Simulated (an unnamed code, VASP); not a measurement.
**LiCl: VASP beside the unnamed code**

```
Li Cl
1.0
     5.99342    0.00000    0.00000
     0.00000    5.99342    0.00000
     0.00000    0.00000    3.53982
Li Cl
4 4
Direct
  0.68236 0.68236 0.00000
  0.81764 0.18236 0.50000
  0.31764 0.31764 0.00000
  0.18236 0.81764 0.50000
  0.81764 0.81764 0.50000
  0.68236 0.31764 0.00000
  0.18236 0.18236 0.50000
  0.31764 0.68236 0.00000
```

Alike in both runs: task relaxation of cell and atoms; functional PBE; k mesh 4 × 4 × 6; occupations gaussian, width 0.1 eV; no spin polarisation.

|  | VASP | unnamed code |
| --- | --- | --- |
| version | VASP 6.6.1 | unnamed code |
| potentials or method | VASP PAW PBE potentials, release 64 (Li_sv, Cl) | scalar-relativistic, plane waves, PAW |
| plane-wave cutoff (eV) | 600 | 420 |
| valence electrons in the cell | 40 | 40 |

The unnamed code gave:

```
gap on the k mesh at the Fermi level, each at its own relaxed structure (eV)  : 5.91
relaxed volume (Å³/atom)                                                      : 21.80
relaxed length of the cell vector where the two differ most in proportion (Å) : 3.947
```

Estimate VASP's values.

gap on the k mesh at the Fermi level, each at its own relaxed structure (eV): 5.93; relaxed volume (Å³/atom): 21.70; relaxed length of the cell vector where the two differ most in proportion (Å): 3.940.

Noted on VASP's run: the cutoff is under 1.25 times that of the potentials, so the pressure is a little rough; the volume moved by over 15 %.

Time and hardware:

- unnamed code: 41 s of wall time on 1 thread of an Arm Neoverse V1, started by `dft run input.yaml --threads 1 --pin off --max-ram 2560MiB --backend cpu --events-out ev --progress --plain --runs-dir out`.

Each time is that of a single run on a shared host, so it is rough. The unnamed code's time covers its whole relaxation, of 6 steps. The unnamed code was a development build. These times show the scale of the cost.
